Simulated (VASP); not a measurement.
# CrO2 (R-3m) in VASP: notebook, part 2 of 2

VASP 6.6.1. Earlier steps stand in the parts before.

## Step 3: Relaxation of cell and atoms, PBE+D3(BJ)+U, collinear spin, ferrimagnetic start (atoms taken out)

The input, INCAR:

```
SYSTEM = CrO2
  PREC = Accurate
  ENCUT = 600
  EDIFF = 1E-6
  ISMEAR = 0
  SIGMA = 0.1
  LREAL = .FALSE.
  LASPH = .TRUE.
  NELM = 150
  ALGO = Normal
  ISIF = 3
  LWAVE = .FALSE.
  LCHARG = .FALSE.
  ISPIN = 2
  MAGMOM = 2.56 -0.4 -0.4
  LORBIT = 11
  LMAXMIX = 4
  LDAU = .TRUE.
  LDAUTYPE = 2
  LDAUL = 2 -1
  LDAUU = 3.7 0
  LDAUJ = 0 0
  LDAUPRINT = 1
  GGA = PE
  IVDW = 12
  IBRION = 2
  NSW = 90
  EDIFFG = -0.0325
```

The input, KPOINTS:

```
regular mesh
0
G
  6 6 6
  0 0 0
```

The input, POSCAR:

```
CrO2
1.0
    1.5058080070      0.8693786582      5.2755939381
   -1.5058080070      0.8693786582      5.2755939381
    0.0000000000     -1.7387573164      5.2755939381
Cr O
1 2
Direct
    0.0000000000      0.0000000000      0.0000000000
    0.2670567652      0.2670567652      0.2670567652
    0.7329432348      0.7329432348      0.7329432348
```

Potentials or basis: VASP PAW PBE potentials, release 64 (Cr_pv, O).

Started as:

```
$ cat potpaw_PBE.64/Cr_pv/POTCAR potpaw_PBE.64/O/POTCAR > POTCAR
$ mpirun -np 1 vasp_std > vasp.out
```

OUTCAR:

```text
SYSTEM = CrO2
   PREC = Accurate
   ENCUT = 600
   EDIFF = 1E-6
   ISMEAR = 0
   LREAL = .FALSE.
   LASPH = .TRUE.
   NELM = 150
   ISIF = 3
   ISPIN = 2
   LORBIT = 11
   GGA = PE
   IVDW = 12
   IBRION = 2
   NSW = 90
   EDIFFG = -0.0325
 IVDW          = 12

 ion  position               nearest neighbor table
   1  0.000  0.000  0.000-   3 2.03   3 2.03   2 2.03   2 2.03   3 2.03   2 2.03
   2  0.267  0.267  0.267-   1 2.03   1 2.03   1 2.03
   3  0.733  0.733  0.733-   1 2.03   1 2.03   1 2.03

  LATTYP: Found a trigonal (rhomboedric) cell.
 ALAT       =     5.5547428748
 COS(alpha) =     0.8530257412

  Lattice vectors:

 A1 = (   1.5058080070,   0.8693786582,   5.2755939381)
 A2 = (  -1.5058080070,   0.8693786582,   5.2755939381)
 A3 = (   0.0000000000,  -1.7387573164,   5.2755939381)

Analysis of symmetry for initial positions (statically):
=====================================================================
 Subroutine PRICEL returns:
 Original cell was already a primitive cell.

 Routine SETGRP: Setting up the symmetry group for a
 trigonal (rhombohedral) supercell.

 Subroutine GETGRP returns: Found 12 space group operations
 (whereof 12 operations were pure point group operations)
 out of a pool of 12 trial point group operations.

The static configuration has the point symmetry D_3d.

Analysis of symmetry for dynamics (positions and initial velocities):
=====================================================================
 Subroutine PRICEL returns:
 Original cell was already a primitive cell.

 Routine SETGRP: Setting up the symmetry group for a
 trigonal (rhombohedral) supercell.

 Subroutine GETGRP returns: Found 12 space group operations
 (whereof 12 operations were pure point group operations)
 out of a pool of 12 trial point group operations.

The dynamic configuration has the point symmetry D_3d.

Analysis of structural, dynamic, and magnetic symmetry:
=====================================================================
 Subroutine PRICEL returns:
 Original cell was already a primitive cell.

 Routine SETGRP: Setting up the symmetry group for a
 trigonal (rhombohedral) supercell.

 Subroutine GETGRP returns: Found 12 space group operations
 (whereof 12 operations were pure point group operations)
 out of a pool of 12 trial point group operations.

The overall configuration has the point symmetry D_3d.

 Subroutine INISYM returns: Found 12 space group operations
 (whereof 12 operations are pure point group operations),
 and found     1 'primitive' translations

----------------------------------------------------------------------------------------

                                     Primitive cell

  volume of cell :      41.4382

  direct lattice vectors                    reciprocal lattice vectors
     1.505808007  0.869378658  5.275593938     0.332047643  0.191707796  0.063184039
    -1.505808007  0.869378658  5.275593938    -0.332047643  0.191707796  0.063184039
     0.000000000 -1.738757316  5.275593938     0.000000000 -0.383415592  0.063184039

  length of vectors
     5.554742875  5.554742875  5.554742875     0.388586849  0.388586849  0.388586849

  position of ions in fractional coordinates (direct lattice)
     0.000000000  0.000000000  0.000000000
[... 110 lines left out ...]
   LHFCALC =     F    Hartree Fock is set to
   AEXX    =    0.0000 exact exchange contribution
   IVDW    =    12    specifies the selected vdW correction
   LEPSILON=     F    determine dielectric tensor
   LRPA    =     F    only Hartree local field effects (RPA)
 conjugate gradient relaxation of ions
 spin polarized calculation
 Gauss-broadening in eV      SIGMA  =   0.10
  energy-cutoff  :      600.00
  volume of cell :       41.44
 maximum number of plane-waves:      1398
 NGX is ok and might be reduce to    48
   NGX = 23   NGY = 23   NGZ = 23

--------------------------------------- Ionic step        1  -------------------------------------------

 number of electron      24.0000003 magnetization       2.0000395

 Free energy of the ion-electron system (eV)
  ---------------------------------------------------
  ext. energy  EPLUGINS =         0.00000000
  ---------------------------------------------------
  free energy    TOTEN  =       -21.31806174 eV

  energy without entropy =      -21.31805998  energy(sigma->0) =      -21.31806086

 E-fermi :   1.0230     XC(G=0):  -9.5186

 val. band max:        0.7524537775   @ k =  -0.1667   0.1667   0.0000
 cond. band min:       1.2967970919   @ k =  -0.3333   0.3333   0.0000
 fundamental gap:      0.5443433145
 Fermi energy:         1.0229713457
[... 2048 lines left out ...]
      6      -2.8427      1.00000
[... 9 lines left out ...]
     16       6.7628      0.00000
     17       9.6868      0.00000

 [... further k-points ...]

[... ionic steps 4 to 19 ...]

--------------------------------------- Ionic step       20  -------------------------------------------

 number of electron      23.9999999 magnetization       2.0000000

------------------------ aborting loop because EDIFF is reached ----------------------------------------
[... 71 lines left out ...]
  FREE ENERGIE OF THE ION-ELECTRON SYSTEM (eV)
  ---------------------------------------------------
  free  energy   TOTEN  =       -22.0562780455 eV

  energy  without entropy=      -22.0562772447  energy(sigma->0) =      -22.05627765

atom =   1  type =  1  l = 2

 onsite density matrix

spin component  1

  0.6948 -0.0000  0.0000 -0.2584 -0.0000
 -0.0000  0.7113 -0.0000  0.0000 -0.2584
  0.0000 -0.0000  0.1731 -0.0000  0.0000
 -0.2584  0.0000 -0.0000  0.7113 -0.0000
 -0.0000 -0.2584  0.0000 -0.0000  0.6948

spin component  2

  0.1949 -0.0000  0.0000  0.1237 -0.0000
 -0.0000  0.2286  0.0000  0.0000  0.1237
  0.0000  0.0000  0.1106  0.0000  0.0000
  0.1237  0.0000  0.0000  0.2286  0.0000
 -0.0000  0.1237  0.0000  0.0000  0.1949

 occupancies and eigenvectors

  o =  0.0869  v =  0.0000  0.0000  0.0000  0.0000  0.0000 -0.7534  0.0000  0.0000  0.6576 -0.0000      0.0000  0.0000  0.0000  0.0000  0.0000  0.0000  0.0000  0.0000  0.0000  0.0000
  o =  0.0869  v =  0.0000  0.0000  0.0000  0.0000  0.0000  0.0000 -0.6576 -0.0000  0.0000  0.7534      0.0000  0.0000  0.0000  0.0000  0.0000  0.0000  0.0000  0.0000  0.0000  0.0000
  o =  0.1106  v =  0.0000  0.0000  0.0000  0.0000  0.0000  0.0000  0.0000 -1.0000  0.0000 -0.0000      0.0000  0.0000  0.0000  0.0000  0.0000  0.0000  0.0000  0.0000  0.0000  0.0000
  o =  0.1731  v =  0.0000 -0.0000  1.0000  0.0000 -0.0000  0.0000  0.0000  0.0000  0.0000  0.0000      0.0000  0.0000  0.0000  0.0000  0.0000  0.0000  0.0000  0.0000  0.0000  0.0000
  o =  0.3366  v =  0.0000  0.0000  0.0000  0.0000  0.0000  0.6576  0.0000  0.0000  0.7534 -0.0000      0.0000  0.0000  0.0000  0.0000  0.0000  0.0000  0.0000  0.0000  0.0000  0.0000
  o =  0.3366  v =  0.0000  0.0000  0.0000  0.0000  0.0000  0.0000 -0.7534 -0.0000 -0.0000 -0.6576      0.0000  0.0000  0.0000  0.0000  0.0000  0.0000  0.0000  0.0000  0.0000  0.0000
  o =  0.4446  v = -0.7182  0.0000  0.0000 -0.6958 -0.0000  0.0000  0.0000  0.0000  0.0000  0.0000      0.0000  0.0000  0.0000  0.0000  0.0000  0.0000  0.0000  0.0000  0.0000  0.0000
  o =  0.4446  v =  0.0000  0.6958  0.0000  0.0000  0.7182  0.0000  0.0000  0.0000  0.0000  0.0000      0.0000  0.0000  0.0000  0.0000  0.0000  0.0000  0.0000  0.0000  0.0000  0.0000
  o =  0.9615  v =  0.6958  0.0000  0.0000 -0.7182 -0.0000  0.0000  0.0000  0.0000  0.0000  0.0000      0.0000  0.0000  0.0000  0.0000  0.0000  0.0000  0.0000  0.0000  0.0000  0.0000
  o =  0.9615  v =  0.0000 -0.7182  0.0000  0.0000  0.6958  0.0000  0.0000  0.0000  0.0000  0.0000      0.0000  0.0000  0.0000  0.0000  0.0000  0.0000  0.0000  0.0000  0.0000  0.0000

--------------------------------------- Ionic step       22  -------------------------------------------

 number of electron      24.0000000 magnetization       2.0000000

 Free energy of the ion-electron system (eV)
  ---------------------------------------------------
  ext. energy  EPLUGINS =         0.00000000
  ---------------------------------------------------
  free energy    TOTEN  =       -21.59081792 eV

  energy without entropy =      -21.59081704  energy(sigma->0) =      -21.59081748

 E-fermi :   3.2146     XC(G=0): -10.7457

 val. band max:        2.9389282123   @ k =  -0.1667   0.1667   0.0000
 cond. band min:       3.5002999434   @ k =  -0.3333   0.3333   0.0000
 fundamental gap:      0.5613717311
 Fermi energy:         3.2145660920
[... 1000 lines left out ...]
  FREE ENERGIE OF THE ION-ELECTRON SYSTEM (eV)
  ---------------------------------------------------
  free  energy   TOTEN  =       -22.0565418905 eV

  energy  without entropy=      -22.0565410132  energy(sigma->0) =      -22.05654145

 reached required accuracy - stopping structural energy minimisation

 total charge

# of ion       s       p       d       tot
------------------------------------------
    1        0.373   6.448   3.908  10.730
    2        1.575   3.436   0.000   5.011
    3        1.575   3.436   0.000   5.011
--------------------------------------------------
tot          3.523  13.321   3.908  20.752

 magnetization (x)

# of ion       s       p       d       tot
------------------------------------------
    1        0.026   0.026   2.025   2.077
    2        0.000  -0.047   0.000  -0.047
    3        0.000  -0.047   0.000  -0.047
--------------------------------------------------
tot          0.027  -0.069   2.025   1.983
```

Run time: 38 min. Hardware: 1 thread of Oxide Virtual Turin-like, shared host; peak memory 0.45 GiB.

What came out:

* Free energy: -22.0565 eV
* Relaxed volume: 11.17 Å³/atom
* Relaxed cell: a = 4.865 Å, b = 4.865 Å, c = 4.865 Å, α = 34.81°, β = 34.81°, γ = 34.81°
* Space group after relaxing (to 0.1 Å): R-3m (No. 166)
* Energy gained by relaxing: 122.3 meV/atom
* Ionic steps: 22
* Pressure after relaxing: 0.2 GPa
* Largest force after relaxing: 0.019 eV/Å
* Band gap on the k mesh: 0.56 eV (least direct gap 1.12 eV)
* Net moment: 2.00 μB per cell
* Site moments: Cr +2.08; O -0.05 μB
* Valence electrons inside the program's atomic spheres: Cr 10.73; O 5.01
* Dispersion energy per atom: -0.155 eV

Forces on the atoms (eV/Å):
```
Cr   0.000  0.000  0.000
O    0.000  0.000  0.019
O    0.000  0.000 -0.019
```

Stress tensor (GPa, compression positive):
```
 0.36  0.00  0.00
 0.00  0.36  0.00
 0.00  0.00 -0.26
```

The path:
| step | energy change (eV) | largest force (eV/Å) | pressure (GPa) | volume (Å³) |
| --- | --- | --- | --- | --- |
| 1 | 0.0000 | 1.8062 | -17.44 | 41.44 |
| 2 | 0.2126 | 3.1605 | 35.30 | 33.06 |
| 3 | -0.3322 | 0.0625 | -0.92 | 37.35 |
| 4 | -0.3326 | 0.0008 | -0.23 | 37.24 |
| 5 | -0.3326 | 0.0476 | 0.17 | 37.16 |
| 6 | -0.3357 | 0.0943 | 0.08 | 37.09 |
| 7 | -0.3388 | 0.2019 | -0.34 | 36.91 |
| 8 | -0.3418 | 0.1380 | -0.86 | 36.76 |
| 9 | -0.3477 | 0.0436 | -2.38 | 36.30 |
| 10 | -0.3467 | 0.3818 | -5.14 | 35.36 |
| 11 | -0.3495 | 0.1678 | -3.38 | 35.93 |
| 12 | -0.3503 | 0.1662 | -3.42 | 35.86 |
| 13 | -0.3528 | 0.1652 | -3.14 | 35.64 |
| 14 | -0.3571 | 0.1609 | -2.74 | 35.19 |
| 15 | -0.3635 | 0.1491 | -1.85 | 34.31 |
| 16 | -0.3630 | 0.1226 | 0.68 | 32.57 |
| 17 | -0.3661 | 0.1218 | -0.75 | 33.58 |
| 18 | -0.3661 | 0.1205 | -0.74 | 33.51 |
| 19 | -0.3655 | 0.1171 | 0.05 | 33.04 |
| 20 | -0.3662 | 0.1181 | -0.60 | 33.44 |
| 21 | -0.3666 | 0.0771 | -0.25 | 33.47 |
| 22 | -0.3668 | 0.0194 | 0.15 | 33.50 |

Final structure:
```cif
data_structure
_symmetry_space_group_name_H-M 'P 1'
_symmetry_Int_Tables_number 1
_cell_length_a 4.8651
_cell_length_b 4.8651
_cell_length_c 4.8651
_cell_angle_alpha 34.814
_cell_angle_beta 34.814
_cell_angle_gamma 34.814
_cell_volume 33.50
loop_
_atom_site_label
_atom_site_type_symbol
_atom_site_fract_x
_atom_site_fract_y
_atom_site_fract_z
_atom_site_occupancy
Cr1 Cr 0.00000 0.00000 0.00000 1
O1 O 0.26253 0.26253 0.26253 1
O2 O 0.73747 0.73747 0.73747 1
```

Eigenvalues of the final occupation matrices:
```csv
site,spin,trace,eigenvalues
site 1 d,1,2.99,0.17 0.44 0.44 0.96 0.96
site 1 d,2,0.96,0.09 0.09 0.11 0.34 0.34
```

Caveat: the cell differs from its parent crystal (atoms taken out); the volume moved by over 15 % at a fixed basis, so the end points are rough; semilocal functionals underestimate gaps, and a narrow one can read as zero; a cell with one magnetic atom can't hold antiferromagnetic order, which such compounds often take.

The gap in the log of VASP goes by the Fermi energy; the results here count the filled bands.